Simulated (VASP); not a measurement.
# H4CS in VASP: further runs

The runs below take H4CS through single point, with PBE+D3(BJ).

All numbers are computed with VASP 6.6.1; they aren't measurements. Logs are shortened: lines on timing, memory, paths and dates and some standing lists are left out, and cuts for length are marked.

## Step 1: The cell of the first run

The cell holds a disordered packing, 36 atoms: a = 9.236 Å, b = 9.236 Å, c = 9.236 Å, α = 90.00°, β = 90.00°, γ = 90.00°.

## Step 2: Single point, PBE+D3(BJ)

File INCAR:

```
SYSTEM = H4CS
ALGO     = Normal         ! electronic algorithm
EDIFF    = 1E-6           ! SCF threshold, eV
ENCUT    = 520            ! plane-wave cutoff, eV
GGA      = PE             ! functional
GGA_COMPAT= .FALSE.      
ISIF     = 2              ! what is computed and relaxed
ISMEAR   = -1             ! smearing method
IVDW     = 12             ! dispersion correction
LASPH    = .TRUE.         ! aspherical terms in the spheres
LCHARG   = .FALSE.        ! write CHGCAR
LREAL    = Auto         
LWAVE    = .FALSE.        ! write WAVECAR
NBANDS   = 66             ! bands
NELM     = 120            ! most SCF steps
PREC     = Accurate       ! precision mode
SIGMA    = 0.02           ! smearing width, eV
```

File KPOINTS:

```
k-points
0
G
  1 1 1
  0 0 0
```

File POSCAR:

```
H4CS
1.0
    9.2357460000      0.0000000000      0.0000000000
    0.0000000000      9.2357460000      0.0000000000
    0.0000000000      0.0000000000      9.2357460000
C H S
6 24 6
Direct
    0.0622147902      0.9201422386      0.2264245898
    0.1051025007      1.0020847260      0.3261025152
    0.9532852029      0.2866687759      0.1119779604
    0.8827224135      0.4091927171      0.1285765113
    0.2980376463      0.3589206546      0.4053706111
    0.2646781321      0.4510085054      0.3082912848
   -0.0535311387      0.8936040467      0.1832120546
    0.1218309815      0.8352438449      0.1878787052
    0.0393038094      1.0729939953      0.3884580628
    0.2220394541      1.0280923707      0.3514280276
    0.8890131885      0.1927185958      0.0844219839
    1.0567202693      0.2548359385      0.1618927155
    0.7551312043      0.4209297224      0.1176299132
    0.9200881012      0.5118915137      0.1653142042
    0.2067618577      0.2741197084      0.4347564344
    0.3852639516      0.3704302825      0.4817044557
    0.1469507715      0.4548739214      0.2616139508
    0.3119401508      0.5544219168      0.2867987058
    0.7033324650      1.0382810441      0.6864307442
    0.6697239183      0.8862521771      0.5466586023
    1.0799560750      0.3542540040      0.7115072242
    0.8747425492      0.3945755979      0.8104163973
    0.3640637150      0.5111660715      0.6716295576
    0.2680779658      0.6328238130      0.7986252545
    0.5760660806      0.5725796270      0.5470808747
    0.5711937076      0.6007419433      0.3223345467
    0.2198739550      0.1575833723      0.8532499703
    0.0805998779     -0.0182443302      0.8273614281
    0.5642099729      1.1156435008      0.0883956748
    0.6794253545      0.9702518887      0.0651165591
    0.5851720045      0.9636904263      0.6616574341
    0.9223835303      0.3326964600      0.6706983930
    0.3048156586      0.6334409803      0.6622746013
    0.6801724517      0.5942129634      0.4284223494
    0.1592941166      0.0458219618      0.9262272912
    0.5907156823      0.9853562452      0.1716591167
```

Potentials or basis: VASP PAW PBE potentials, release 64 (C, H, S).

The run is started by

```console
$ cat potpaw_PBE.64/C/POTCAR potpaw_PBE.64/H/POTCAR potpaw_PBE.64/S/POTCAR > POTCAR
$ mpirun -np 1 vasp_gam > vasp.out
```

OUTCAR:

```text
SYSTEM = H4CS
   EDIFF = 1E-6
   ENCUT = 520
   GGA = PE
   ISIF = 2
   ISMEAR = -1
   IVDW = 12
   LASPH = .TRUE.
   LREAL = Auto
   NELM = 120
   PREC = Accurate
 IVDW          = 12

 ion  position               nearest neighbor table
   1  0.062  0.920  0.226-   8 1.02   7 1.17   2 1.26
   2  0.105  0.002  0.326-   9 1.06  10 1.13   1 1.26
   3  0.953  0.287  0.112-  11 1.08  12 1.10   4 1.31
   4  0.883  0.409  0.129-  14 1.06  13 1.19   3 1.31
   5  0.298  0.359  0.405-  16 1.08  15 1.18   6 1.27
   6  0.265  0.451  0.308-  18 1.07  17 1.17   5 1.27
   7  0.946  0.894  0.183-   1 1.17
   8  0.122  0.835  0.188-   1 1.02
   9  0.039  0.073  0.388-   2 1.06
  10  0.222  0.028  0.351-   2 1.13
  11  0.889  0.193  0.084-   3 1.08
  12  0.057  0.255  0.162-   3 1.10
[... 16 lines left out ...]
  29  0.564  0.116  0.088-  36 1.45
  30  0.679  0.970  0.065-  36 1.29
  31  0.585  0.964  0.662-  19 1.31  20 1.50
  32  0.922  0.333  0.671-  22 1.48  21 1.52
  33  0.305  0.633  0.662-  23 1.26  24 1.30
  34  0.680  0.594  0.428-  26 1.41  25 1.47
  35  0.159  0.046  0.926-  28 1.31  27 1.35
  36  0.591  0.985  0.172-  30 1.29  29 1.45

  LATTYP: Found a simple cubic cell.
 ALAT       =     9.2357460000

  Lattice vectors:

 A1 = (   9.2357460000,   0.0000000000,   0.0000000000)
 A2 = (   0.0000000000,   9.2357460000,   0.0000000000)
 A3 = (   0.0000000000,   0.0000000000,   9.2357460000)

Analysis of symmetry for initial positions (statically):
=====================================================================
 Subroutine PRICEL returns:
 Original cell was already a primitive cell.

 Routine SETGRP: Setting up the symmetry group for a
 simple cubic supercell.

 Subroutine GETGRP returns: Found  1 space group operations
 (whereof  1 operations were pure point group operations)
 out of a pool of 48 trial point group operations.

The static configuration has the point symmetry C_1 .

Analysis of symmetry for dynamics (positions and initial velocities):
=====================================================================
 Subroutine PRICEL returns:
 Original cell was already a primitive cell.

 Routine SETGRP: Setting up the symmetry group for a
 simple cubic supercell.

 Subroutine GETGRP returns: Found  1 space group operations
 (whereof  1 operations were pure point group operations)
 out of a pool of 48 trial point group operations.

The dynamic configuration has the point symmetry C_1 .

 Subroutine INISYM returns: Found  1 space group operations
 (whereof  1 operations are pure point group operations),
 and found     1 'primitive' translations

----------------------------------------------------------------------------------------

                                     Primitive cell

  volume of cell :     787.7999

  direct lattice vectors                    reciprocal lattice vectors
     9.235746000  0.000000000  0.000000000     0.108274957  0.000000000  0.000000000
     0.000000000  9.235746000  0.000000000     0.000000000  0.108274957  0.000000000
     0.000000000  0.000000000  9.235746000     0.000000000  0.000000000  0.108274957

  length of vectors
     9.235746000  9.235746000  9.235746000     0.108274957  0.108274957  0.108274957

  position of ions in fractional coordinates (direct lattice)
     0.062214790  0.920142239  0.226424590
     0.105102501  0.002084726  0.326102515
     0.953285203  0.286668776  0.111977960
     0.882722413  0.409192717  0.128576511
     0.298037646  0.358920655  0.405370611
     0.264678132  0.451008505  0.308291285
[... 28 lines left out ...]
     0.159294117  0.045821962  0.926227291
     0.590715682  0.985356245  0.171659117

  ion indices of the primitive-cell ions
   primitive index   ion index
                 1           1
                 2           2
                 3           3
                 4           4
                 5           5
                 6           6
[... 28 lines left out ...]
                35          35
                36          36

----------------------------------------------------------------------------------------

 KPOINTS: k-points

Automatic generation of k-mesh.
 Grid dimensions read from file:
 generate k-points for:    1    1    1

 Generating k-lattice:

  Cartesian coordinates                     Fractional coordinates (reciprocal lattice)
     0.108274957  0.000000000  0.000000000     1.000000000  0.000000000  0.000000000
     0.000000000  0.108274957  0.000000000     0.000000000  1.000000000  0.000000000
     0.000000000  0.000000000  0.108274957     0.000000000  0.000000000  1.000000000

  Length of vectors
     0.108274957  0.108274957  0.108274957

  Shift w.r.t. Gamma in fractional coordinates (k-lattice)
     0.000000000  0.000000000  0.000000000

 Subroutine IBZKPT returns following result:
 ===========================================

 Found      1 irreducible k-points:

 Following reciprocal coordinates:
            Coordinates               Weight
  0.000000  0.000000  0.000000      1.000000
   k-points           NKPTS =      1   k-points in BZ     NKDIM =      1   number of bands    NBANDS=     66
   number of dos      NEDOS =    301   number of ions     NIONS =     36
   total plane-waves  NPLWV = 343000
   dimension x,y,z NGX =    70 NGY =   70 NGZ =   70
   dimension x,y,z NGXF=   140 NGYF=  140 NGZF=  140
   ions per type =               6  24   6
   NGX,Y,Z   is equivalent  to a cutoff of  12.60, 12.60, 12.60 a.u.
   NGXF,Y,Z  is equivalent  to a cutoff of  25.20, 25.20, 25.20 a.u.
 SYSTEM =  H4CS
   PREC   = accura    normal or accurate (medium, high low for compatibility)
   ISTART =      0    job   : 0-new  1-cont  2-samecut
   ICHARG =      2    charge: 1-file 2-atom 10-const
   ISPIN  =      1    spin polarized calculation?
   LNONCOLLINEAR =      F non collinear calculations
   LSORBIT =      F    spin-orbit coupling
   LASPH  =      T    aspherical Exc in radial PAW
   ENCUT  =  520.0 eV  38.22 Ry    6.18 a.u.  17.17 17.17 17.17*2*pi/ulx,y,z
   NELM   =    120;   NELMIN=  2; NELMDL= -5     # of ELM steps
   EDIFF  = 0.1E-05   stopping-criterion for ELM
   LREAL  =      T    real-space projection
   EDIFFG = 0.1E-04   stopping-criterion for IOM
   NSW    =      0    number of steps for IOM
   IBRION =     -1    ionic relax: 0-MD 1-quasi-New 2-CG
   NFREE  =      0    steps in history (QN), initial steepest desc. (CG)
   ISIF   =      2    stress and relaxation
   ISYM   =      2    0-nonsym 1-usesym 2-fastsym
   POTIM  = 0.5000    time-step for ionic-motion
   TEBEG  =    0.0;   TEEND  =   0.0 temperature during run
   PSTRESS=    0.0 pullay stress
   NELECT =      84.0000    total number of electrons
   NUPDOWN=      -1.0000    fix difference up-down
   EMIN   =  10.00;   EMAX   =-10.00  energy-range for DOS
   EFERMI =   0.00;   METHOD = LEGACY
   ISMEAR =    -1;   SIGMA  =   0.02  broadening in eV -4-tet -1-fermi 0-gaus
   EFERMI_NEDOS =   21; number of points for ismear=-14 and -15
   IALGO  =     38    algorithm
   IMIX   =      4    mixing-type and parameters
     AMIX     =   0.40;   BMIX     =  1.00
     AMIX_MAG =   1.60;   BMIX_MAG =  1.00
  volume/ion in A,a.u.               =      21.88       147.68
  Fermi-wavevector in a.u.,A,eV,Ry     =   0.776299  1.466993  8.199426  0.602641
  Thomas-Fermi vector in A             =   1.878748
   LORBIT       =      0    0 simple, 1 ext, 2 COOP (PROOUT), +10 PAW based schemes
   GGA     = PE    functional components
   LHFCALC =     F    Hartree Fock is set to
   AEXX    =    0.0000 exact exchange contribution
   IVDW    =    12    specifies the selected vdW correction
   LEPSILON=     F    determine dielectric tensor
   LRPA    =     F    only Hartree local field effects (RPA)
 non-spin polarized calculation
  energy-cutoff  :      520.00
  volume of cell :      787.80
 maximum number of plane-waves:     10624
 NGX is ok and might be reduce to    70
   NGX = 35   NGY = 35   NGZ = 35

 number of electron      84.0000001 magnetization

 Free energy of the ion-electron system (eV)
  ---------------------------------------------------
  ext. energy  EPLUGINS =         0.00000000
  ---------------------------------------------------
  free energy    TOTEN  =      -160.00174672 eV

  energy without entropy =     -160.00174672  energy(sigma->0) =     -160.00174672

 E-fermi :  -2.8293     XC(G=0):  -5.1143

 val. band max:       -3.3440446205   @ k =   0.0000   0.0000   0.0000
 cond. band min:       0.2263360176   @ k =   0.0000   0.0000   0.0000
 fundamental gap:      3.5703806381
 Fermi energy:        -2.8292821552

 k-point     1 :       0.0000    0.0000    0.0000
  band No.  band energies     occupation
      1     -16.8549      2.00000
      2     -16.6895      2.00000
      3     -16.5993      2.00000
      4     -16.3727      2.00000
      5     -16.0051      2.00000
      6     -15.9546      2.00000
[... 46 lines left out ...]
     53       1.9547      0.00000
     54       2.2298      0.00000
 [bands above 54 left out]

------------------------ aborting loop because EDIFF is reached ----------------------------------------

 Edisp (eV)   -1.32022

 E8    (eV) :    -0.3452

  FORCE on cell =-STRESS in cart. coord.  units (eV):
  Direction    XX          YY          ZZ          XY          YZ          ZX
  --------------------------------------------------------------------------------------
  -------------------------------------------------------------------------------------
  Total      -9.31542     7.17479     1.87668    -2.88278     2.72308     1.16105
  in kB     -18.94510    14.59163     3.81668    -5.86281     5.53804     2.36127
  external pressure =       -0.18 kB  Pullay stress =        0.00 kB

 VOLUME and BASIS-vectors are now :
 -----------------------------------------------------------------------------
  energy-cutoff  :      520.00
  volume of cell :      787.80
      direct lattice vectors                 reciprocal lattice vectors
     9.235746000  0.000000000  0.000000000     0.108274957  0.000000000  0.000000000
     0.000000000  9.235746000  0.000000000     0.000000000  0.108274957  0.000000000
     0.000000000  0.000000000  9.235746000     0.000000000  0.000000000  0.108274957

 POSITION                                       TOTAL-FORCE (eV/Angst)
 -----------------------------------------------------------------------------------
      0.57460      8.49820      2.09120        -4.731625     -3.230793     -3.078988
      0.97070      0.01925      3.01180         2.875742      3.757993      3.460629
      8.80430      2.64760      1.03420        -0.126298     -1.276810      1.079669
      8.15260      3.77920      1.18750        -3.253993      1.043036     -0.114461
      2.75260      3.31490      3.74390        -1.719700     -3.582759      3.073998
      2.44450      4.16540      2.84730        -3.909532      2.840679     -2.886916
[... 28 lines left out ...]
      1.47120      0.42320      8.55440         0.945546      0.302902      1.421120
      5.45570      9.10050      1.58540        -1.235636      2.201065     -0.212128
 -----------------------------------------------------------------------------------
    total drift:                               -0.006365      0.012938     -0.010262

  FREE ENERGIE OF THE ION-ELECTRON SYSTEM (eV)
  ---------------------------------------------------
  free  energy   TOTEN  =      -161.3219709705 eV

  energy  without entropy=     -161.3219709705  energy(sigma->0) =     -161.32197097
```

Run time: 2.4 min. Hardware: 1 thread of Intel Xeon (Emerald Rapids), shared host; peak memory 0.68 GiB.

Results:

```yaml
Free_energy: -161.3220 eV
Pressure: 0.0 GPa
Largest_force: 6.504 eV/Å
Band_gap_on_the_k_mesh: 3.57 eV
Dispersion_energy_per_atom: -0.037 eV
```

Forces on the atoms (eV/Å):
```
C   -4.732 -3.231 -3.079
C    2.876  3.758  3.461
C   -0.126 -1.277  1.080
C   -3.254  1.043 -0.114
C   -1.720 -3.583  3.074
C   -3.910  2.841 -2.887
H    1.203  1.135  1.219
H    2.374 -1.564 -1.451
H   -1.033  0.732  0.277
H   -0.758 -1.011 -0.194
H   -0.065 -0.368 -0.316
H    0.120  0.650 -0.717
H    2.200 -0.624 -0.387
H    0.972  0.659  0.449
H    1.954  1.139 -0.440
H    0.728 -0.331 -0.043
H    1.928 -0.577  0.376
H    1.123  0.478 -0.174
H    0.834  0.788  0.346
H   -1.506  0.973  1.665
H   -2.652 -0.294 -0.650
H    0.766 -0.941 -1.914
H    1.149 -2.572  0.236
H   -0.221  0.081  1.250
H    1.361  0.415 -1.695
H    0.753 -0.034  0.942
H   -0.380 -0.349 -0.488
H   -0.410 -0.007 -1.223
H   -0.203 -1.287  1.417
H    1.429 -0.930 -1.193
S    0.681 -1.753 -1.983
S    1.852  1.238  2.541
S   -0.992  2.554 -1.324
S   -2.049 -0.255  0.730
S    0.946  0.303  1.421
S   -1.236  2.201 -0.212
```

Levels at points of the mesh, in eV from the valence-band top:
| k point | band 39 | band 40 | band 41 | band 42 | band 43 | band 44 | band 45 | band 46 |
| --- | --- | --- | --- | --- | --- | --- | --- | --- |
| (0.00, 0.00, 0.00) | -0.41 | -0.28 | -0.15 | 0.00 | 3.57 | 4.18 | 4.41 | 4.54 |

Caveat: the k points lie up to 0.68 Å⁻¹ apart.

## Step 3: Single point, PBE+D3(BJ)

File INCAR:

```
PREC = Accurate
ENCUT = 520
EDIFF = 1E-6
ISMEAR = -1
SIGMA = 0.02
LREAL = Auto
LASPH = T
NELM = 120
ALGO = Normal
ISIF = 2
LWAVE = F
LCHARG = F
GGA = PE
IVDW = 12
NBANDS = 66
GGA_COMPAT = F
```

File KPOINTS:

```
Automatic mesh
0
Gamma
  1 1 1
```

File POSCAR:

```
H4CS
1.0
    9.2357460000      0.0000000000      0.0000000000
    0.0000000000      9.2357460000      0.0000000000
    0.0000000000      0.0000000000      9.2357460000
C H S
6 24 6
Direct
    0.1460196069      0.9284577553      0.2753865254
    0.0739842780      0.9468428430      0.3991664561
    0.9662781978      0.2743146033      0.1796498085
    0.8478578774      0.3413368016      0.1205641645
    0.2973446866      0.3008636227      0.4696859355
    0.2579975673      0.4055979885      0.3790922791
    0.1184311478      1.0064698618      0.1849769364
    0.2485993010      0.8727069800      0.2632164202
   -0.0373223776      0.9982409651      0.3930814035
    0.1047018833      0.8772978382      0.4895543901
    0.9472975978      0.2500501854      0.2950276025
    1.0746289471      0.2432180357      0.1577674397
    0.7517963357      0.3700296652      0.1942452727
    0.8213088580      0.3618873884     -0.0003681349
    0.2268576897      0.2154130267      0.5118265487
    0.4214277872      0.2795875937      0.4705413077
    0.1453158196      0.4300248188      0.3561271607
    0.3277482945      0.4634059880      0.3067429529
    0.7015351007      1.0119702296      0.6093173199
    0.6272259978      0.8339662005      0.6773139928
    1.0248224670      0.3384675152      0.7342774476
    0.8644564283      0.4755977481      0.6523024778
    0.2693123003      0.4985845215      0.6973340324
    0.3076416350      0.6808762389      0.7829903508
    0.5432371137      0.6355956519      0.4615869687
    0.6617440540      0.7818318087      0.3662833517
    0.2725822040      0.0298730606      0.7845170276
    0.1550605658      0.2120348481      0.8385137486
    0.6576187782      1.0918446653      0.1073221373
    0.5340012599      0.9784158204      0.0119643827
    0.5924589091      0.9902069632      0.7074360858
    0.9017354960      0.3371249058      0.6488701617
    0.2289907063      0.6317952010      0.6662049823
    0.6915738046      0.6483829243      0.4280542146
    0.1771594845      0.0678992255      0.8829606184
    0.5594350473      1.0092200457      0.1537396113
```

Potentials or basis: VASP PAW PBE potentials, release 64 (C, H, S).

The run is started by

```console
$ cat potpaw_PBE.64/C/POTCAR potpaw_PBE.64/H/POTCAR potpaw_PBE.64/S/POTCAR > POTCAR
$ mpirun -np 1 vasp_gam > vasp.out
```

It took 2.3 min on 1 thread of Intel Xeon 8481C, shared host; peak memory 0.68 GiB.

It converged, with:

```yaml
Free_energy: -163.0734 eV
Pressure: -1.0 GPa
Largest_force: 3.396 eV/Å
Band_gap_on_the_k_mesh: 3.88 eV
Dispersion_energy_per_atom: -0.037 eV
```

Forces in eV/Å, atoms in the order of the input:
```
C   -0.016  2.258 -0.954
C   -1.255 -0.964 -0.474
C   -2.911  1.015  1.424
C   -0.242 -0.486 -0.754
C    2.645 -0.694 -0.942
C   -1.268 -0.315 -0.152
H    0.134 -1.210  0.440
H    0.113 -0.297  0.156
H    1.297 -0.152  0.514
H   -0.277  0.278  0.417
H    0.167  0.243  0.046
H    0.746 -0.147 -1.494
H    1.276 -0.520 -0.853
H    0.919 -0.067  1.591
H   -0.061  0.491  0.349
H   -1.796 -0.004  0.405
H   -0.397 -0.061  0.182
H    0.923  0.488  0.090
H   -0.363  0.390  0.370
H   -0.789  2.176  0.609
H   -0.820  0.517 -0.463
H    0.274  0.737  0.276
H    0.208 -0.799 -0.013
H   -0.417 -0.005 -0.463
H    1.162 -0.039 -0.177
H    0.302 -0.629  0.187
H    0.665  0.136 -0.864
H    0.500 -1.309  0.158
H    2.217  1.811 -0.580
H   -0.193 -0.198  0.322
S    1.149 -2.592 -1.029
S    0.425 -1.205  0.107
S    0.300  0.939  0.545
S   -1.554  0.679  0.016
S   -1.100  1.128  0.655
S   -1.963 -1.593  0.352
```

Stress tensor (GPa, compression positive):
```
-1.43  1.13 -0.60
 1.13 -1.00  0.03
-0.60  0.03 -0.72
```

Levels at points of the mesh, in eV from the valence-band top:
| k point | band 40 | band 41 | band 42 | band 43 | band 44 | band 45 |
| --- | --- | --- | --- | --- | --- | --- |
| (0.00, 0.00, 0.00) | -0.18 | -0.08 | 0.00 | 3.88 | 4.33 | 4.50 |

Caveat: the k points lie up to 0.68 Å⁻¹ apart.
